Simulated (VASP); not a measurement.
# HfTi2Ge3: single point with PBE

The system is HfTi2Ge3.

```xyz
6
Lattice="5.5514 0.0000 0.0000 -2.7757 4.8077 0.0000 0.0000 0.0000 4.5108" Properties=species:S:1:pos:R:3 pbc="T T T"
Hf    0.0000    0.0000    2.2554
Ti    2.7757    1.6026    2.2554
Ti    2.7757    1.6026    0.0000
Ge   -1.2799    3.9441    0.0000
Ge    0.0000    1.7272    0.0000
Ge    1.2799    3.9441    0.0000
```

The cell was generated, and may not be a known phase.

```
Program             : VASP 6.6.1
Task                : single point
Functional          : PBE
Potentials or basis : VASP PAW PBE potentials, release 64 (Hf_pv, Ti_sv, Ge_d)
Cutoff              : 500 eV
k mesh              : 4 × 4 × 4
Occupations         : gaussian, width 0.2 eV
Spin                : no spin polarisation
```

* Pressure: 0.0 GPa
* Largest force: 0.016 eV/Å
* Band gap on the k mesh: zero (bands 38 and 39 overlap by 1.17 eV)

Forces in eV/Å, atoms in the order of the input:
```
Hf   0.000  0.000  0.000
Ti   0.000  0.000  0.000
Ti   0.000  0.000  0.000
Ge  -0.014  0.008  0.000
Ge   0.000 -0.016  0.000
Ge   0.014  0.008  0.000
```

Levels at points of the mesh, in eV from the Fermi level:
| k point | band 36 | band 37 | band 38 | band 39 | band 40 | band 41 |
| --- | --- | --- | --- | --- | --- | --- |
| (0.00, 0.00, 0.00) | -1.78 | -1.42 | -0.52 | -0.52 | 0.82 | 0.82 |
| (0.50, 0.00, 0.00) | -0.96 | -0.59 | -0.47 | 0.23 | 0.50 | 0.84 |
| (0.00, 0.00, 0.50) | -0.51 | -0.51 | 0.49 | 1.44 | 1.44 | 1.44 |
| (0.50, 0.00, 0.50) | -0.72 | -0.18 | -0.10 | 0.74 | 0.81 | 1.23 |

Wall time 100 s on 1 thread of Intel Xeon 8481C, with other jobs on the host, peak memory 0.26 GiB.

Caveat: spin-orbit coupling is left out, which moves the levels of the heavy elements.
